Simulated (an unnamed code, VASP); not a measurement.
# GaAs in VASP and in the unnamed code

```
CELL_PARAMETERS angstrom
0.00000 2.94641 2.73384
2.94641 0.00000 2.73384
2.94641 2.94641 0.00000
ATOMIC_POSITIONS crystal
Ga 0.00000 0.00000 0.00000
As 0.25000 0.25000 0.25000
```

Change from the starting cell: epitaxial_xy strain +4.0%.

Alike in both runs: task single point; functional r2SCAN; k mesh 8 × 8 × 8; occupations fermi-dirac, width 0.02 eV; non-collinear spin, spin-orbit coupling.

```csv
,VASP,unnamed code
version,VASP 6.6.1,unnamed code
potentials or method,"VASP PAW PBE potentials, release 64 (Ga_d, As)","plane waves, PAW"
plane-wave cutoff (eV),520,500
valence electrons in the cell,18,28
```

```tsv
	VASP	unnamed code	unnamed code less VASP
pressure (GPa)	-2.8	-2.9	-0.08
traceless stress, the component that is largest in VASP (GPa)	2.87	2.88	+0.004
```

VASP's potentials were made for PBE, not for r2SCAN. VASP's potentials hold 18 valence electrons a cell and the unnamed code's 28, so a difference there can come from the potentials and not from the codes.

Cost of the runs:

- unnamed code: 4.9 s of wall time on 1 NVIDIA H100 GPU, with 2 threads of an AMD EPYC 7R13 (Zen 3).

Each time is that of a single run on a host shared with other jobs, which can slow it. A run may also have computed things that aren't shown. The unnamed code was a development build.
